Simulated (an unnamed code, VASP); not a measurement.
## Two plane-wave programs on TiN

```
Ti N
1.0
     0.00000    2.08644    2.08644
     2.08644    0.00000    2.08644
     2.08644    2.08644    0.00000
Ti N
1 1
Direct
  0.00000 0.00000 0.00000
  0.50000 0.50000 0.50000
```

Alike in both runs: functional LDA; k mesh 8 × 8 × 8; occupations gaussian, width 0.1 eV; no spin polarisation.

The unnamed code relaxed the structure, and its values are those at the end. VASP's run is a single point on that final structure, the one shown.

```csv
,VASP,unnamed code
version,VASP 6.6.1,unnamed code
potentials or method,"VASP PAW LDA potentials, release 64 (Ti_sv, N), cutoff 600 eV","scalar-relativistic, plane waves, PAW"
valence electrons in the cell,17,17
```

The unnamed code gave:

```
gap on the k mesh at the Fermi level (eV) : none
pressure (GPa)                            : 0.0
```

Q: Estimate VASP's values.

A: gap on the k mesh at the Fermi level (eV): none; pressure (GPa): 0.9.

LDA's correlation is that of Perdew and Zunger in VASP and of Perdew and Wang (1992) in the unnamed code. A gap of «none» marks a metal or a gap that the smearing closes.

Time and hardware:

- unnamed code: 0.51 s of wall time on 4 threads of an AMD EPYC 9R45 (Zen 5), started by `dft run input.yaml --threads 4 --pin off --max-ram 10240MiB --backend cpu --events-out ev --progress --plain --runs-dir out`.

Each time is that of a single run on a shared host, so it is rough. The unnamed code's time covers its whole relaxation, of 4 steps. The unnamed code was a development build.
